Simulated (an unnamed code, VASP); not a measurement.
**Si in VASP and in the unnamed code**

```
Si
1.0
     1.94665    1.12390    5.76253
    -1.94665    1.12390    5.76253
     0.00000   -2.24780    5.76253
Si
4
Direct
  0.92775 0.92775 0.92775
  0.22399 0.22399 0.22399
  0.77601 0.77601 0.77601
  0.07225 0.07225 0.07225
```

Alike in both runs: functional LDA; k mesh 12 × 12 × 12; occupations gaussian, width 0.1 eV; no spin polarisation.

The unnamed code relaxed the structure, and its values are those at the end. VASP's run is a single point on that final structure, the one shown.

```csv
,VASP,unnamed code
version,VASP 6.6.1,unnamed code
potentials or method,"VASP PAW LDA potentials, release 64 (Si)","scalar-relativistic, plane waves, PAW"
plane-wave cutoff (eV),520,420
valence electrons in the cell,16,16
```

|  | VASP | unnamed code | unnamed code less VASP |
| --- | --- | --- | --- |
| gap on the k mesh at the Fermi level (eV) | none | none | - |
| pressure (GPa) | 0.0 | 0.0 | -0.03 |

LDA's correlation is that of Perdew and Zunger in VASP and of Perdew and Wang (1992) in the unnamed code. A gap of «none» marks a metal or a gap that the smearing closes.

Run times:

- unnamed code: 65 s of wall time on 1 thread of an Intel Xeon Platinum 8488C (Sapphire Rapids), started by `dft run input.yaml --threads 1 --pin off --max-ram 2560MiB --backend cpu --events-out ev --progress --plain --runs-dir out`.

Each run was timed once on a shared host, so it is rough. The unnamed code's time covers its whole relaxation, of 7 steps. The unnamed code was a development build. These times show the scale of the cost.
